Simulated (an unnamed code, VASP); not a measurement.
## Two plane-wave programs on Sr2Br

```
Sr Br
1.0
     5.79362    0.00000    0.00000
     0.00000    5.79362    0.00000
     0.00000    0.00000    8.73925
Sr Br
4 2
Direct
  0.00000 0.50000 0.11907
  0.00000 0.50000 0.61907
  0.50000 0.00000 0.38093
  0.50000 0.00000 0.88093
  0.00000 0.00000 0.00000
  0.50000 0.50000 0.50000
```

Alike in both runs: functional PBE; k mesh 4 × 4 × 2; occupations gaussian, width 0.1 eV; no spin polarisation.

The unnamed code relaxed the structure, and its values are those at the end. VASP's run is a single point on that final structure, the one shown.

|  | VASP | unnamed code |
| --- | --- | --- |
| version | VASP 6.6.1 | unnamed code |
| potentials or method | VASP PAW PBE potentials, release 64 (Sr_sv, Br) | scalar-relativistic, plane waves, PAW |
| plane-wave cutoff (eV) | 520 | 420 |
| valence electrons in the cell | 54 | 54 |

|  | VASP | unnamed code | unnamed code less VASP |
| --- | --- | --- | --- |
| gap on the k mesh at the Fermi level (eV) | none | none | - |
| pressure (GPa) | 0.2 | 0.1 | -0.04 |

A gap of «none» marks a metal or a gap that the smearing closes.

Run times:

- unnamed code: 42 s of wall time on 1 thread of an Arm Neoverse V2, started by `dft run input.yaml --threads 1 --pin off --max-ram 2560MiB --backend cpu --events-out ev --progress --plain --runs-dir out`.

Each run was timed once on a host shared with other jobs, which can slow it. The unnamed code's time covers its whole relaxation, of 8 steps. The unnamed code was a development build.
